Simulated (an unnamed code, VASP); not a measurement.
**One calculation of Al2O3, two programs**

```
Al O
1.0
     3.05555    0.00000    0.00002
     0.00000    3.54048   -0.00009
     0.00006   -0.00018    9.07422
Al O
4 6
Direct
  0.24312 0.76219 0.87162
  0.24315 0.76222 0.30601
  0.74314 0.51091 0.58881
  0.74316 0.25940 0.08884
  0.74314 0.75009 0.40823
  0.74315 0.75923 0.08888
  0.24313 0.28567 0.58883
  0.74313 0.75008 0.76941
  0.24313 0.25846 0.94688
  0.24315 0.25846 0.23077
```

Alike in both runs: functional PBE; k mesh 6 × 6 × 4; occupations gaussian, width 0.1 eV; no spin polarisation.

The unnamed code relaxed the structure, and its values are those at the end. VASP's run is a single point on that final structure, the one shown.

|  | VASP | unnamed code |
| --- | --- | --- |
| version | VASP 6.6.1 | unnamed code |
| potentials or method | VASP PAW PBE potentials, release 64 (Al, O), cutoff 520 eV | scalar-relativistic, plane waves, PAW |
| valence electrons in the cell | 48 | 48 |

```tsv
	VASP	unnamed code	unnamed code less VASP
gap on the k mesh at the Fermi level (eV)	3.66	3.68	+0.020
least direct gap on the mesh (eV)	4.18	4.20	+0.016
pressure (GPa)	0.0	0.1	+0.08
rms of the force components (eV/Å)	0.007	0.005	-0.0020
```

Cost of the runs:

|  | unnamed code | VASP |
| --- | --- | --- |
| wall time | 7.2 min | not given |
| run on | 1 thread | 1 core |
| processor | Intel Xeon at 2.7 GHz | Intel Xeon Platinum 8259CL (Skylake/Cascade Lake) |
| launch command | `dft run input.yaml --threads 1 --pin off --max-ram 2560MiB --backend cpu --events-out ev --progress --plain --runs-dir out` | `mpirun -np 1 vasp_std > vasp.out` |

Each run was timed once on a shared host, so it is rough. The unnamed code's time covers its whole relaxation, of 22 steps. The unnamed code was a development build.
